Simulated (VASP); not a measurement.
# CrO2 (fluorite type) (Fm-3m) in VASP: single point with PBE

Aim: the single point of CrO2 (fluorite type) with PBE.

Everything below comes from runs of VASP 6.6.1. Logs are shortened: lines on timing, memory, paths and dates and some standing lists are left out, and cuts for length are marked.

## Step 1: The cell of the first run

The structure is cubic, space group Fm-3m (No. 225). The conventional cell has a = 4.729 Å, b = 4.729 Å, c = 4.729 Å, α = 90.00°, β = 90.00°, γ = 90.00°. Within 2.7 Å of Cr (site symmetry m-3m) lie 8 O at 2.05 Å. O (site symmetry -43m) has 4 Cr at 2.05 Å and 6 O at 2.36 Å within 2.7 Å.

## Step 2: Single point, PBE

INCAR reads:

```
  PREC = Accurate
  ENCUT = 600
  EDIFF = 1E-6
  ISMEAR = -1
  SIGMA = 0.06122561905347299
  LREAL = False
  LASPH = True
  NELM = 120
  ALGO = Normal
  ISIF = 2
  LWAVE = False
  LCHARG = False
  GGA = PE
  NBANDS = 19
  GGA_COMPAT = False
```

KPOINTS reads:

```
regular mesh
0
Gamma
  40 40 40
```

POSCAR reads:

```
CrO2
1.0
    0.0000000000      2.3644877564      2.3644877564
    2.3644877564      0.0000000000      2.3644877564
    2.3644877564      2.3644877564      0.0000000000
Cr O
1 2
Direct
    0.0000000000      0.0000000000      0.0000000000
    0.2500000000      0.2500000000      0.2500000000
    0.7500000000      0.7500000000      0.7500000000
```

Potentials or basis: VASP PAW PBE potentials, release 64 (Cr_pv, O).

Run with:

```
cat potpaw_PBE.64/Cr_pv/POTCAR potpaw_PBE.64/O/POTCAR > POTCAR
mpirun -np 1 vasp_std > vasp.out
```

OUTCAR:

```text
PREC = Accurate
   ENCUT = 600
   EDIFF = 1E-6
   ISMEAR = -1
   LREAL = False
   LASPH = True
   NELM = 120
   ISIF = 2
   GGA = PE

 ion  position               nearest neighbor table
   1  0.000  0.000  0.000-   3 2.05   3 2.05   3 2.05   2 2.05   3 2.05   2 2.05   2 2.05   2 2.05

   2  0.250  0.250  0.250-   1 2.05   1 2.05   1 2.05   1 2.05
   3  0.750  0.750  0.750-   1 2.05   1 2.05   1 2.05   1 2.05

  LATTYP: Found a face centered cubic cell.
 ALAT       =     4.7289755128

  Lattice vectors:

 A1 = (   0.0000000000,   2.3644877564,   2.3644877564)
 A2 = (   2.3644877564,   0.0000000000,   2.3644877564)
 A3 = (   2.3644877564,   2.3644877564,   0.0000000000)

Analysis of symmetry for initial positions (statically):
=====================================================================
 Subroutine PRICEL returns:
 Original cell was already a primitive cell.

 Routine SETGRP: Setting up the symmetry group for a
 face centered cubic supercell.

 Subroutine GETGRP returns: Found 48 space group operations
 (whereof 48 operations were pure point group operations)
 out of a pool of 48 trial point group operations.

The static configuration has the point symmetry O_h .

Analysis of symmetry for dynamics (positions and initial velocities):
=====================================================================
 Subroutine PRICEL returns:
 Original cell was already a primitive cell.

 Routine SETGRP: Setting up the symmetry group for a
 face centered cubic supercell.

 Subroutine GETGRP returns: Found 48 space group operations
 (whereof 48 operations were pure point group operations)
 out of a pool of 48 trial point group operations.

The dynamic configuration has the point symmetry O_h .

 Subroutine INISYM returns: Found 48 space group operations
 (whereof 48 operations are pure point group operations),
 and found     1 'primitive' translations

----------------------------------------------------------------------------------------

                                     Primitive cell

  volume of cell :      26.4388

  direct lattice vectors                    reciprocal lattice vectors
     0.000000000  2.364487756  2.364487756    -0.211462292  0.211462292  0.211462292
     2.364487756  0.000000000  2.364487756     0.211462292 -0.211462292  0.211462292
     2.364487756  2.364487756  0.000000000     0.211462292  0.211462292 -0.211462292
[... 77 lines left out ...]
   PREC   = accura    normal or accurate (medium, high low for compatibility)
   ISTART =      0    job   : 0-new  1-cont  2-samecut
   ICHARG =      2    charge: 1-file 2-atom 10-const
   ISPIN  =      1    spin polarized calculation?
   LNONCOLLINEAR =      F non collinear calculations
   LSORBIT =      F    spin-orbit coupling
   LASPH  =      T    aspherical Exc in radial PAW
   ENCUT  =  600.0 eV  44.10 Ry    6.64 a.u.   6.68  6.68  6.68*2*pi/ulx,y,z
   NELM   =    120;   NELMIN=  2; NELMDL= -5     # of ELM steps
   EDIFF  = 0.1E-05   stopping-criterion for ELM
   LREAL  =      F    real-space projection
   EDIFFG = 0.1E-04   stopping-criterion for IOM
   NSW    =      0    number of steps for IOM
   IBRION =     -1    ionic relax: 0-MD 1-quasi-New 2-CG
   NFREE  =      0    steps in history (QN), initial steepest desc. (CG)
   ISIF   =      2    stress and relaxation
   ISYM   =      2    0-nonsym 1-usesym 2-fastsym
   POTIM  = 0.5000    time-step for ionic-motion
   TEBEG  =    0.0;   TEEND  =   0.0 temperature during run
   PSTRESS=    0.0 pullay stress
   NELECT =      24.0000    total number of electrons
   NUPDOWN=      -1.0000    fix difference up-down
   EMIN   =  10.00;   EMAX   =-10.00  energy-range for DOS
   EFERMI =   0.00;   METHOD = LEGACY
   ISMEAR =    -1;   SIGMA  =   0.06  broadening in eV -4-tet -1-fermi 0-gaus
   EFERMI_NEDOS =   21; number of points for ismear=-14 and -15
   IALGO  =     38    algorithm
   IMIX   =      4    mixing-type and parameters
     AMIX     =   0.40;   BMIX     =  1.00
     AMIX_MAG =   1.60;   BMIX_MAG =  1.00
  volume/ion in A,a.u.               =       8.81        59.47
  Fermi-wavevector in a.u.,A,eV,Ry     =   1.585130  2.995461 34.186497  2.512637
  Thomas-Fermi vector in A             =   2.684642
   LORBIT       =      0    0 simple, 1 ext, 2 COOP (PROOUT), +10 PAW based schemes
   GGA     = PE    functional components
   LHFCALC =     F    Hartree Fock is set to
   AEXX    =    0.0000 exact exchange contribution
   IVDW    =     0    specifies the selected vdW correction
   LEPSILON=     F    determine dielectric tensor
   LRPA    =     F    only Hartree local field effects (RPA)
 non-spin polarized calculation
  energy-cutoff  :      600.00
  volume of cell :       26.44
 maximum number of plane-waves:       905
   NGX = 13   NGY = 13   NGZ = 13

 number of electron      23.9999994 magnetization

 Free energy of the ion-electron system (eV)
  ---------------------------------------------------
  ext. energy  EPLUGINS =         0.00000000
  ---------------------------------------------------
  free energy    TOTEN  =       -23.42752810 eV

  energy without entropy =      -23.36715581  energy(sigma->0) =      -23.39734195

 E-fermi :   7.0747     XC(G=0): -12.5041

 val. band max:        7.0745827158   @ k =  -0.4000   0.4250   0.0250
 cond. band min:       7.0747440896   @ k =  -0.3500   0.3750   0.1000
 fundamental gap:      0.0001613738
 Fermi energy:         7.0747014608

 k-point     1 :       0.0000    0.0000    0.0000
  band No.  band energies     occupation
      1     -36.8186      2.00000
      2     -36.8186      2.00000
      3     -36.8186      2.00000
      4     -13.6228      2.00000
      5      -9.3402      2.00000
      6       0.4493      2.00000
[... 505 lines left out ...]
      6       0.4812      2.00000
[... 11 lines left out ...]
     18      14.6102      0.00000
     19      20.2743      0.00000

 [... further k-points ...]
[... 5 lines left out ...]
  --------------------------------------------------------------------------------------
  -------------------------------------------------------------------------------------
  Total       -1.5608358     -1.5608358     -1.5608358      0.0000000     -0.0000000     -0.0000000
  in kB      -94.5859412    -94.5859412    -94.5859412      0.0000000     -0.0000000     -0.0000000
  external PRESSURE =     -94.5859412 kB  Pullay stress =       0.0000000 kB

 VOLUME and BASIS-vectors are now :
 -----------------------------------------------------------------------------
  energy-cutoff  :      600.00
  volume of cell :       26.44
      direct lattice vectors                 reciprocal lattice vectors
     0.000000000  2.364487756  2.364487756    -0.211462292  0.211462292  0.211462292
     2.364487756  0.000000000  2.364487756     0.211462292 -0.211462292  0.211462292
     2.364487756  2.364487756  0.000000000     0.211462292  0.211462292 -0.211462292

 POSITION                                       TOTAL-FORCE (eV/Angst)
 -----------------------------------------------------------------------------------
      0.00000      0.00000      0.00000        -0.000000      0.000000     -0.000000
      1.18224      1.18224      1.18224         0.000000      0.000000      0.000000
      3.54673      3.54673      3.54673        -0.000000     -0.000000     -0.000000
 -----------------------------------------------------------------------------------
    total drift:                                0.000000     -0.000000      0.000000

  FREE ENERGIE OF THE ION-ELECTRON SYSTEM (eV)
  ---------------------------------------------------
  free  energy   TOTEN  =       -23.4275280951 eV

  energy  without entropy=      -23.3671558138  energy(sigma->0) =      -23.39734195
```

Run time: 16 min. Hardware: 1 thread of Oxide Virtual Turin-like, shared host; peak memory 0.92 GiB.

What came out:

```
Free energy            : -23.4275 eV
Pressure               : -9.5 GPa
Band gap on the k mesh : zero (bands 12 and 13 overlap by 0.64 eV)
```

Caveat: the cell stands under tension; an empty level that is flat over the whole mesh can mark a ghost state of the potentials, or a narrow d or f band; the run has no spin polarisation; semilocal functionals often make such compounds metallic where correlation or magnetic order opens a gap, which also shifts bond lengths. With open d or f shells a metallic result of PBE can be an artefact of self-interaction; +U or a hybrid may open a gap.
